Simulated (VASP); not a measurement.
# Os in VASP: further runs

Runs on Os. Level: PBEsol. Tasks: single point.

Everything below comes from runs of VASP 6.6.1. Logs are shortened: lines on timing, memory, paths and dates and some standing lists are left out, and cuts for length are marked.

## (1) The cell of the first run

Symmetry: R-3m, No. 166, trigonal system. Conventional cell: a = 2.723 Å, b = 2.723 Å, c = 6.872 Å, α = 90.00°, β = 90.00°, γ = 120.00°. Os (site symmetry -3m) has 12 Os at 2.72 to 2.78 Å within 3.6 Å.

## (2) Single point, PBEsol (equal xy, yz and zx shear strains of +2 %)

INCAR

```
SYSTEM = Os
PREC = Accurate
ENCUT = 600
EDIFF = 1E-6
ISMEAR = -1
SIGMA = 0.05
LREAL = .FALSE.
LASPH = .TRUE.
NELM = 120
ALGO = Normal
ISIF = 2
LWAVE = .FALSE.
LCHARG = .FALSE.
GGA = PS
NBANDS = 10
GGA_COMPAT = .FALSE.
```

KPOINTS

```
regular mesh
0
G
  14 14 14
  0 0 0
```

POSCAR

```
Os
1.0
    0.0389000000      1.9644500000      1.9644500000
    1.9644500000      0.0389000000      1.9644500000
    1.9644500000      1.9644500000      0.0389000000
Os
1
Direct
    0.0000000000      0.0000000000      0.0000000000
```

Potentials or basis: VASP PAW PBE potentials, release 64 (Os).

Run with:

```sh
$ cat potpaw_PBE.64/Os/POTCAR > POTCAR
$ mpirun -np 1 vasp_std > vasp.out
```

OUTCAR:

```text
SYSTEM = Os
   PREC = Accurate
   ENCUT = 600
   EDIFF = 1E-6
   ISMEAR = -1
   LREAL = .FALSE.
   LASPH = .TRUE.
   NELM = 120
   ISIF = 2
   GGA = PS

 ion  position               nearest neighbor table
   1  0.000  0.000  0.000-

  LATTYP: Found a trigonal (rhomboedric) cell.
 ALAT       =     2.7784241604
 COS(alpha) =     0.5197000882

  Lattice vectors:

 A1 = (   0.0389000000,   1.9644500000,   1.9644500000)
 A2 = (   1.9644500000,   0.0389000000,   1.9644500000)
 A3 = (   1.9644500000,   1.9644500000,   0.0389000000)

Analysis of symmetry for initial positions (statically):
=====================================================================
 Subroutine PRICEL returns:
 Original cell was already a primitive cell.

 Routine SETGRP: Setting up the symmetry group for a
 trigonal (rhombohedral) supercell.

 Subroutine GETGRP returns: Found 12 space group operations
 (whereof 12 operations were pure point group operations)
 out of a pool of 12 trial point group operations.

The static configuration has the point symmetry D_3d.

Analysis of symmetry for dynamics (positions and initial velocities):
=====================================================================
 Subroutine PRICEL returns:
 Original cell was already a primitive cell.

 Routine SETGRP: Setting up the symmetry group for a
 trigonal (rhombohedral) supercell.

 Subroutine GETGRP returns: Found 12 space group operations
 (whereof 12 operations were pure point group operations)
 out of a pool of 12 trial point group operations.

The dynamic configuration has the point symmetry D_3d.

 Subroutine INISYM returns: Found 12 space group operations
 (whereof 12 operations are pure point group operations),
 and found     1 'primitive' translations

----------------------------------------------------------------------------------------

                                     Primitive cell

  volume of cell :      14.7116

  direct lattice vectors                    reciprocal lattice vectors
     0.038900000  1.964450000  1.964450000    -0.262211815  0.257120324  0.257120324
     1.964450000  0.038900000  1.964450000     0.257120324 -0.262211815  0.257120324
     1.964450000  1.964450000  0.038900000     0.257120324  0.257120324 -0.262211815

  length of vectors
     2.778424160  2.778424160  2.778424160     0.448304314  0.448304314  0.448304314

  position of ions in fractional coordinates (direct lattice)
     0.000000000  0.000000000  0.000000000

  ion indices of the primitive-cell ions
   primitive index   ion index
                 1           1

----------------------------------------------------------------------------------------

 KPOINTS: regular mesh

Automatic generation of k-mesh.
 Grid dimensions read from file:
 generate k-points for:   14   14   14

 Generating k-lattice:

  Cartesian coordinates                     Fractional coordinates (reciprocal lattice)
    -0.018729415  0.018365737  0.018365737     0.071428571  0.000000000  0.000000000
     0.018365737 -0.018729415  0.018365737     0.000000000  0.071428571  0.000000000
     0.018365737  0.018365737 -0.018729415     0.000000000  0.000000000  0.071428571

  Length of vectors
     0.032021737  0.032021737  0.032021737

  Shift w.r.t. Gamma in fractional coordinates (k-lattice)
     0.000000000  0.000000000  0.000000000

 Subroutine IBZKPT returns following result:
 ===========================================

 Found    288 irreducible k-points:

 Following reciprocal coordinates:
            Coordinates               Weight
  0.000000  0.000000  0.000000      1.000000
  0.071429  0.000000  0.000000      6.000000
  0.142857 -0.000000 -0.000000      6.000000
  0.214286 -0.000000  0.000000      6.000000
  0.285714  0.000000  0.000000      6.000000
  0.357143 -0.000000  0.000000      6.000000
[... 16 lines left out ...]
  0.214286  0.142857  0.000000     12.000000
  0.285714  0.142857  0.000000     12.000000
 [... further k-points ...]
   k-points           NKPTS =    288   k-points in BZ     NKDIM =    288   number of bands    NBANDS=     10
   number of dos      NEDOS =    301   number of ions     NIONS =      1
   total plane-waves  NPLWV =  13824
   dimension x,y,z NGX =    24 NGY =   24 NGZ =   24
   dimension x,y,z NGXF=    48 NGYF=   48 NGZF=   48
   ions per type =               1
   NGX,Y,Z   is equivalent  to a cutoff of  14.36, 14.36, 14.36 a.u.
   NGXF,Y,Z  is equivalent  to a cutoff of  28.72, 28.72, 28.72 a.u.
 SYSTEM =  Os
   PREC   = accura    normal or accurate (medium, high low for compatibility)
   ISTART =      0    job   : 0-new  1-cont  2-samecut
   ICHARG =      2    charge: 1-file 2-atom 10-const
   ISPIN  =      1    spin polarized calculation?
   LNONCOLLINEAR =      F non collinear calculations
   LSORBIT =      F    spin-orbit coupling
   LASPH  =      T    aspherical Exc in radial PAW
   ENCUT  =  600.0 eV  44.10 Ry    6.64 a.u.   5.55  5.55  5.55*2*pi/ulx,y,z
   NELM   =    120;   NELMIN=  2; NELMDL= -5     # of ELM steps
   EDIFF  = 0.1E-05   stopping-criterion for ELM
   LREAL  =      F    real-space projection
   EDIFFG = 0.1E-04   stopping-criterion for IOM
   NSW    =      0    number of steps for IOM
   IBRION =     -1    ionic relax: 0-MD 1-quasi-New 2-CG
   NFREE  =      0    steps in history (QN), initial steepest desc. (CG)
   ISIF   =      2    stress and relaxation
   ISYM   =      2    0-nonsym 1-usesym 2-fastsym
   POTIM  = 0.5000    time-step for ionic-motion
   TEBEG  =    0.0;   TEEND  =   0.0 temperature during run
   PSTRESS=    0.0 pullay stress
   NELECT =       8.0000    total number of electrons
   NUPDOWN=      -1.0000    fix difference up-down
   EMIN   =  10.00;   EMAX   =-10.00  energy-range for DOS
   EFERMI =   0.00;   METHOD = LEGACY
   ISMEAR =    -1;   SIGMA  =   0.05  broadening in eV -4-tet -1-fermi 0-gaus
   EFERMI_NEDOS =   21; number of points for ismear=-14 and -15
   IALGO  =     38    algorithm
   IMIX   =      4    mixing-type and parameters
     AMIX     =   0.40;   BMIX     =  1.00
     AMIX_MAG =   1.60;   BMIX_MAG =  1.00
  volume/ion in A,a.u.               =      14.71        99.28
  Fermi-wavevector in a.u.,A,eV,Ry     =   1.336242  2.525131 24.293774  1.785542
  Thomas-Fermi vector in A             =   2.464884
   LORBIT       =      0    0 simple, 1 ext, 2 COOP (PROOUT), +10 PAW based schemes
   GGA     = PS    functional components
   LHFCALC =     F    Hartree Fock is set to
   AEXX    =    0.0000 exact exchange contribution
   IVDW    =     0    specifies the selected vdW correction
   LEPSILON=     F    determine dielectric tensor
   LRPA    =     F    only Hartree local field effects (RPA)
 non-spin polarized calculation
  energy-cutoff  :      600.00
  volume of cell :       14.71
 maximum number of plane-waves:       531
 NGX is ok and might be reduce to    24

 number of electron       8.0000000 magnetization

 Free energy of the ion-electron system (eV)
  ---------------------------------------------------
  ext. energy  EPLUGINS =         0.00000000
  ---------------------------------------------------
  free energy    TOTEN  =       -12.03500058 eV

  energy without entropy =      -12.02534356  energy(sigma->0) =      -12.03017207

 E-fermi :   8.4083     XC(G=0): -13.8657

 val. band max:        8.4078409136   @ k =   0.3571   0.2143   0.0714
 cond. band min:       8.4086603343   @ k =   0.4286   0.2857   0.1429
 fundamental gap:      0.0008194207
 Fermi energy:         8.4083232536

 k-point     1 :       0.0000    0.0000    0.0000
  band No.  band energies     occupation
      1      -1.9794      2.00000
      2       5.3172      2.00000
      3       5.7938      2.00000
      4       5.7938      2.00000
      5       8.4976      0.28747
      6       8.4976      0.28747
      7      22.7271      0.00000
      8      27.6564      0.00000
      9      28.5592      0.00000
     10      28.5592      0.00000

 k-point     2 :       0.0714    0.0000    0.0000
  band No.  band energies     occupation
      1      -1.7496      2.00000
      2       5.3908      2.00000
      3       5.6787      2.00000
      4       5.9134      2.00000
      5       8.4132      0.95107
      6       8.4203      0.88056
      7      23.1516      0.00000
      8      27.2255      0.00000
      9      28.2231      0.00000
     10      28.9462      0.00000

 k-point     3 :       0.1429   -0.0000   -0.0000
  band No.  band energies     occupation
      1      -1.1009      2.00000
      2       5.2645      2.00000
      3       5.7112      2.00000
      4       6.2006      2.00000
      5       8.2624      1.89759
      6       8.2868      1.83820
      7      24.1673      0.00000
      8      25.4591      0.00000
      9      29.3517      0.00000
     10      30.0502      0.00000

 k-point     4 :       0.2143   -0.0000    0.0000
  band No.  band energies     occupation
      1      -0.1836      2.00000
      2       5.0245      2.00000
      3       5.8484      2.00000
      4       6.3933      2.00000
      5       8.3315      1.64580
      6       8.4111      0.97222
      7      23.3086      0.00000
      8      25.6846      0.00000
      9      31.0825      0.00000
     10      31.6980      0.00000
[... 222 lines left out ...]
 k-point    22 :       0.1429    0.1429    0.0000
  band No.  band energies     occupation
      1      -0.8202      2.00000
      2       4.7353      2.00000
      3       6.2004      2.00000
      4       6.4849      2.00000
      5       7.4537      2.00000
      6       8.8560      0.00026
      7      24.8172      0.00000
      8      26.5786      0.00000
      9      28.2826      0.00000
     10      28.9160      0.00000

 k-point    23 :       0.2143    0.1429    0.0000
  band No.  band energies     occupation
      1      -0.1113      2.00000
      2       4.3868      2.00000
      3       6.4054      2.00000
      4       6.6853      2.00000
      5       7.3834      2.00000
      6       9.0463      0.00001
      7      25.4620      0.00000
      8      26.0557      0.00000
      9      28.4152      0.00000
     10      29.5249      0.00000

 k-point    24 :       0.2857    0.1429    0.0000
  band No.  band energies     occupation
      1       0.7964      2.00000
      2       4.1891      2.00000
      3       5.9993      2.00000
      4       6.7164      2.00000
      5       8.2117      1.96155
      6       9.4426      0.00000
      7      23.7538      0.00000
      8      26.7304      0.00000
      9      28.4192      0.00000
     10      29.7582      0.00000

 [... further k-points ...]

------------------------ aborting loop because EDIFF is reached ----------------------------------------

  FORCE on cell =-STRESS in cart. coord.  units (eV):
  Direction    XX          YY          ZZ          XY          YZ          ZX
  --------------------------------------------------------------------------------------
  -------------------------------------------------------------------------------------
  Total       -1.7756807     -1.7756807     -1.7756807     -0.4695399     -0.4695399     -0.4695399
  in kB     -193.3820144   -193.3820144   -193.3820144    -51.1356387    -51.1356387    -51.1356387
  external PRESSURE =    -193.3820144 kB  Pullay stress =       0.0000000 kB

 VOLUME and BASIS-vectors are now :
 -----------------------------------------------------------------------------
  energy-cutoff  :      600.00
  volume of cell :       14.71
      direct lattice vectors                 reciprocal lattice vectors
     0.038900000  1.964450000  1.964450000    -0.262211815  0.257120324  0.257120324
     1.964450000  0.038900000  1.964450000     0.257120324 -0.262211815  0.257120324
     1.964450000  1.964450000  0.038900000     0.257120324  0.257120324 -0.262211815

 POSITION                                       TOTAL-FORCE (eV/Angst)
 -----------------------------------------------------------------------------------
      0.00000      0.00000      0.00000        -0.000000     -0.000000     -0.000000
 -----------------------------------------------------------------------------------
    total drift:                               -0.000000      0.000000     -0.000000

  FREE ENERGIE OF THE ION-ELECTRON SYSTEM (eV)
  ---------------------------------------------------
  free  energy   TOTEN  =       -12.0350005837 eV

  energy  without entropy=      -12.0253435632  energy(sigma->0) =      -12.03017207
```

It took 23 s on 1 thread of Intel Xeon (Emerald Rapids), shared host; peak memory 0.19 GiB.

Results:

```
Free energy            : -12.0350 eV
Pressure               : -19.3 GPa
Band gap on the k mesh : zero (bands 4 and 5 overlap by 3.48 eV)
```

Levels at points of the mesh, in eV from the Fermi level:
```
           k point  band 2  band 3  band 4  band 5  band 6  band 7
(0.00, 0.00, 0.00)   -3.09   -2.61   -2.61    0.09    0.09   14.32
(0.50, 0.00, 0.00)   -3.20   -2.66   -0.09    2.13    2.53    8.56
(0.50, 0.50, 0.00)   -6.39    2.23    2.27    2.93    2.99   11.50
(0.50, 0.50, 0.50)   -2.83   -2.83   -0.49    2.22    2.22    7.94
```

Caveat: the cell differs from its parent crystal (equal xy, yz and zx shear strains of +2 %); the cell stands under tension; the PAW data sets were made with another functional, which shifts forces and pressure a little; spin-orbit coupling is left out, which moves the levels of the heavy elements.

## (3) Single point, PBEsol (equal xx and yy strain of -2 %)

INCAR

```
  PREC = Accurate
  ENCUT = 600
  EDIFF = 1E-6
  ISMEAR = -1
  SIGMA = 0.05
  LREAL = False
  LASPH = True
  NELM = 120
  ALGO = Normal
  ISIF = 2
  LWAVE = False
  LCHARG = True
  GGA = PS
  LELF = True
  LVHAR = True
  NBANDS = 10
  GGA_COMPAT = False
```

KPOINTS

```
Automatic mesh
0
Gamma
  14 14 14
```

POSCAR

```
Os
1.0
    0.0000000000      1.9061000000      1.9450000000
    1.9061000000      0.0000000000      1.9450000000
    1.9061000000      1.9061000000      0.0000000000
Os
1
Direct
    0.0000000000      0.0000000000      0.0000000000
```

Potentials or basis: VASP PAW PBE potentials, release 64 (Os).

Run with:

```sh
$ cat potpaw_PBE.64/Os/POTCAR > POTCAR
$ mpirun -np 1 vasp_std > vasp.out
```

Wall time 29 s (1 thread of Intel Xeon 8481C, shared host); peak memory 0.18 GiB.

It converged, with:

| Item | Value |
| --- | --- |
| Free energy | -12.0906 eV |
| Pressure | -4.8 GPa |
| Band gap on the k mesh | zero (bands 4 and 5 overlap by 3.77 eV) |

Stress tensor (GPa, compression positive):
```
-2.72  0.00  0.00
 0.00 -2.72  0.00
 0.00  0.00 -8.87
```

Levels at points of the mesh, in eV from the Fermi level:
| k point | band 1 | band 2 | band 3 | band 4 | band 5 | band 6 | band 7 | band 8 |
| --- | --- | --- | --- | --- | --- | --- | --- | --- |
| (0.00, 0.00, 0.00) | -10.74 | -3.12 | -2.83 | -2.83 | -0.10 | 0.28 | 14.33 | 19.61 |
| (0.50, 0.00, 0.00) | -7.60 | -3.23 | -2.93 | -0.20 | 2.40 | 2.56 | 8.92 | 13.83 |
| (0.50, 0.50, 0.00) | -7.49 | -6.75 | 2.07 | 2.46 | 3.15 | 3.15 | 11.79 | 12.48 |
| (0.50, 0.00, 0.50) | -7.48 | -6.77 | 2.43 | 2.51 | 3.01 | 3.32 | 11.99 | 12.26 |

Caveat: the cell differs from its parent crystal (equal xx and yy strain of -2 %); the stress differs along the axes, from -9 to -3 GPa; the PAW data sets were made with another functional, which shifts forces and pressure a little; spin-orbit coupling is left out, which moves the levels of the heavy elements.
